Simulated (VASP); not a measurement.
A run of VASP 6.6.1 is set up as follows.

INCAR

```
PREC = Accurate
ENCUT = 500
EDIFF = 1E-7
ISMEAR = -1
SIGMA = 0.15
LREAL = False
LASPH = True
NELM = 120
ALGO = Normal
ISIF = 3
LWAVE = False
LCHARG = False
GGA = PS
IBRION = 2
NSW = 80
EDIFFG = -0.001
PSTRESS = 100.0
GGA_COMPAT = False
NELMIN = 4
```

Contents of KPOINTS:

```
Automatic mesh
0
Gamma
  12 12 6
```

Contents of POSCAR:

```
Ga2SbP
1.0
    4.0038074265      0.0000000000      0.0000000000
   -2.0019037132      3.4673989432      0.0000000000
    0.0000000000      0.0000000000      6.6592792760
Ga Sb P
2 1 1
Direct
    0.0000000000      0.0000000000      0.5257639163
    0.6666666667      0.3333333333     -0.0225716168
    0.6666666667      0.3333333333      0.3692043095
    0.0000000000      0.0000000000      0.8756033908
```

Potentials or basis: VASP PAW PBE potentials, release 64 (Ga_d, Sb, P).

Command:

```bash
$ cat potpaw_PBE.64/Ga_d/POTCAR potpaw_PBE.64/Sb/POTCAR potpaw_PBE.64/P/POTCAR > POTCAR
$ mpirun -np 1 vasp_std > vasp.out
```

**Question.** Predict the relaxed cell.

**Answer.** a = 3.893 Å, b = 3.893 Å, c = 6.518 Å, α = 90.00°, β = 90.00°, γ = 120.00°.

**Question.** What does it give for the relaxed volume?

**Answer.** 21.38 Å³/atom.

**Question.** Predict the band gap on the k mesh.

**Answer.** Zero (bands 18 and 19 overlap by 0.18 eV).

**Question.** Predict the space group after relaxing (to 0.1 Å).

**Answer.** P3m1 (No. 156).

Step by step:
| step | energy change (eV) | largest force (eV/Å) | pressure (GPa) | volume (Å³) |
| --- | --- | --- | --- | --- |
| 1 | 0.0000 | 0.0238 | 3.06 | 92.45 |
| 2 | 0.8023 | 0.5105 | 19.08 | 79.69 |
| 3 | 0.2594 | 0.2277 | 9.91 | 85.81 |
| 4 | 0.2675 | 0.2329 | 10.08 | 85.68 |
| 5 | 0.2703 | 0.1095 | 10.06 | 85.58 |
| 6 | 0.2753 | 0.0772 | 10.06 | 85.48 |
| 7 | 0.2688 | 0.0221 | 9.92 | 85.58 |
| 8 | 0.2696 | 0.0218 | 9.96 | 85.57 |
| 9 | 0.2728 | 0.0168 | 10.02 | 85.52 |
| 10 | 0.2716 | 0.0042 | 9.98 | 85.54 |
| 11 | 0.2741 | 0.0028 | 10.07 | 85.50 |
| 12 | 0.2729 | 0.0032 | 10.00 | 85.52 |
| 13 | 0.2730 | 0.0029 | 10.01 | 85.51 |
| 14 | 0.2730 | 0.0031 | 10.01 | 85.52 |
| 15 | 0.2716 | 0.0012 | 9.96 | 85.54 |
| 16 | 0.2723 | 0.0015 | 10.00 | 85.53 |
| 17 | 0.2722 | 0.0009 | 10.00 | 85.53 |

Caveat: the cell is relaxed towards a set pressure, so the run minimises the enthalpy, not the energy; semilocal functionals underestimate gaps, and a narrow one can read as zero; the PAW data sets were made with another functional, which shifts forces and pressure a little; spin-orbit coupling is left out, which moves the levels of the heavy elements.

Timing: the PBEsol cell relaxation behind this (4 atoms in its input) took 33 min of wall time on one MPI rank of virtual AMD Turin. The host was shared, so the time is rough.
